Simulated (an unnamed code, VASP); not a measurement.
**One calculation of CuSi3, two programs**

```
Si Cu
1.0
    -1.98177    1.98177    3.54666
     1.98177   -1.98177    3.54666
     1.98177    1.98177   -3.54666
Si Cu
3 1
Direct
  0.50000 0.50000 0.00000
  0.25000 0.75000 0.50000
  0.75000 0.25000 0.50000
  0.00000 0.00000 0.00000
```

Alike in both runs: functional PBE; k mesh 18 × 18 × 18; occupations gaussian, width 0.1 eV; no spin polarisation.

The unnamed code relaxed the structure, and its values are those at the end. VASP's run is a single point on that final structure, the one shown.

```csv
,VASP,unnamed code
version,VASP 6.6.1,unnamed code
potentials or method,"VASP PAW PBE potentials, release 64 (Si, Cu)","scalar-relativistic, plane waves, PAW"
plane-wave cutoff (eV),520,420
valence electrons in the cell,23,31
```

```tsv
	VASP	unnamed code	unnamed code less VASP
gap on the k mesh at the Fermi level (eV)	none	none	-
pressure (GPa)	0.0	0.0	+0.02
```

A gap of «none» marks a metal or a gap that the smearing closes. VASP's potentials hold 23 valence electrons a cell and the unnamed code's 31, so a difference there can come from the potentials and not from the codes.
